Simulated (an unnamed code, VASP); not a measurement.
## Pb in VASP and in the unnamed code

```
CELL_PARAMETERS angstrom
-1.76376 1.76376 2.49396
1.76376 -1.76376 2.49396
1.76376 1.76376 -2.49396
ATOMIC_POSITIONS crystal
Pb 0.00000 0.00000 0.00000
```

Alike in both runs: task single point; functional PBEsol; k mesh 18 × 18 × 18; occupations gaussian, width 0.15 eV; no spin polarisation.

```csv
,VASP,unnamed code
version,VASP 6.6.1,unnamed code
potentials or method,"VASP PAW PBE potentials, release 64 (Pb_d)","scalar-relativistic, plane waves, PAW"
plane-wave cutoff (eV),520,420
valence electrons in the cell,14,14
```

VASP gave:

- gap on the k mesh at the Fermi level (eV): none
- pressure (GPa): -1.5

Task: What did the unnamed code give for the same quantities?

Result: gap on the k mesh at the Fermi level (eV): none; pressure (GPa): -1.4.

VASP's potentials were made for PBE, not for PBEsol. A gap of «none» marks a metal or a gap that the smearing closes.

Spin-orbit coupling is off throughout.
